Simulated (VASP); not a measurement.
The system is B.

```xyz
6
Lattice="3.7817 0.0000 0.0000 0.0000 3.7817 0.0000 0.0000 0.0000 3.7817" Properties=species:S:1:pos:R:3 pbc="T T T"
B     0.9454    1.8908    0.0000
B     2.8362    1.8908    0.0000
B     0.0000    0.9454    1.8908
B     0.0000    2.8362    1.8908
B     1.8908    0.0000    0.9454
B     1.8908    0.0000    2.8362
```

The cell was generated, and may not be a known phase.

| Quantity | Value |
| --- | --- |
| Program | VASP 6.6.1 |
| Task | relaxation of cell and atoms |
| Functional | PBE |
| Potentials or basis | VASP PAW PBE potentials, release 64 (B) |
| Cutoff | 600 eV |
| k mesh | 4 × 4 × 4 |
| Occupations | gaussian, width 0.1 eV |
| Spin | no spin polarisation |

At the start: pressure -36.7 GPa; volume 9.01 Å³/atom.

Question: How do energy, volume and symmetry change on relaxing?

Answer: Over 3 steps the energy falls by 362.3 meV/atom and the volume is 6.63 Å³/atom (-26.4 %); space group Pm-3n (No. 223, to 0.1 Å) before and after.

Step by step:
```tsv
step	energy change (eV)	largest force (eV/Å)	pressure (GPa)	volume (Å³)
1	0.0000	0.0000	-36.69	54.08
2	-2.1718	0.0000	1.96	39.48
3	-2.1739	0.0000	0.20	39.79
```

Final structure:
```
B
1.0
     3.41390    0.00000    0.00000
     0.00000    3.41390    0.00000
     0.00000    0.00000    3.41390
B
6
Direct
  0.25000 0.50000 0.00000
  0.75000 0.50000 0.00000
  0.00000 0.25000 0.50000
  0.00000 0.75000 0.50000
  0.50000 0.00000 0.25000
  0.50000 0.00000 0.75000
```

Caveat: the k points lie up to 0.46 Å⁻¹ apart in the final cell, too coarse for converged energies and pressures of a metal; the volume moved by over 15 % at a fixed basis, so the end points are rough.

Run time: the PBE cell relaxation behind this (6 atoms in its input) needed 11 s of wall time on one MPI rank of AMD EPYC 9R45 (Zen 5). Launch command: `mpirun -np 1 vasp_std > vasp.out`. The host was shared with other jobs.
